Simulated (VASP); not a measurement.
**ZnSn2N2: relaxation of the atoms with PBE**

The system is ZnSn2N2.

```
CELL_PARAMETERS angstrom
3.35233 0.00000 0.00000
0.00000 3.35233 0.00000
0.00000 0.00000 8.06421
ATOMIC_POSITIONS crystal
Sn 0.50000 0.50000 0.30583
Sn 0.50000 0.50000 0.69417
Zn 0.00000 0.00000 0.00000
N 0.00000 0.50000 0.85419
N 0.50000 0.00000 0.14581
```

```
Program                : VASP 6.6.1
Task                   : relaxation of the atoms
Functional             : PBE
Potentials or basis    : VASP PAW PBE potentials, release 64 (Sn_d, Zn, N)
Cutoff                 : 520 eV
k mesh                 : 7 × 7 × 3
Occupations            : fermi-dirac, width 0.05 eV
Spin                   : no spin polarisation
Dipole correction      : no
Further INCAR settings : ALGO = Normal; EDIFF = 1e-07; IBRION = 2; EDIFFG = -0.01; NSW = 60
```

```
Energy gained by relaxing    : 0.0 meV/atom
Ionic steps                  : 5
Pressure after relaxing      : -0.1 GPa
Largest force after relaxing : 0.007 eV/Å
Band gap on the k mesh       : zero (bands 25 and 26 overlap by 1.20 eV)
```

Forces in eV/Å, atoms in the order of the input:
```
Sn   0.000  0.000 -0.002
Sn   0.000  0.000  0.002
Zn   0.000  0.000  0.000
N    0.000  0.000  0.007
N    0.000  0.000 -0.007
```

Stress tensor (GPa, compression positive):
```
-0.06  0.00  0.00
 0.00 -0.06  0.00
 0.00  0.00 -0.20
```

The path:
```tsv
step	energy change (eV)	largest force (eV/Å)	pressure (GPa)
1	0.0000	0.0394	-0.20
2	-0.0001	0.0169	-0.14
3	-0.0001	0.0181	-0.14
4	-0.0001	0.0125	-0.12
5	-0.0001	0.0066	-0.11
```

Final structure:
```
Sn Zn N
1.0
     3.35233    0.00000    0.00000
     0.00000    3.35233    0.00000
     0.00000    0.00000    8.06421
Sn Zn N
2 1 2
Cartesian
  1.6762 1.6762 2.4630
  1.6762 1.6762 5.6012
  0.0000 0.0000 0.0000
  0.0000 1.6762 6.8895
  1.6762 0.0000 1.1747
```

Levels at points of the mesh, in eV from the Fermi level:
| k point | band 22 | band 23 | band 24 | band 25 | band 26 | band 27 | band 28 | band 29 |
| --- | --- | --- | --- | --- | --- | --- | --- | --- |
| (0.00, 0.00, 0.00) | -2.66 | -1.10 | -1.10 | 0.35 | 0.73 | 3.23 | 5.55 | 5.55 |

Wall time 100 s on 1 thread of Intel Xeon 8481C, on a shared host, peak memory 0.24 GiB.

Caveat: spin-orbit coupling is left out, which moves the levels of the heavy elements.
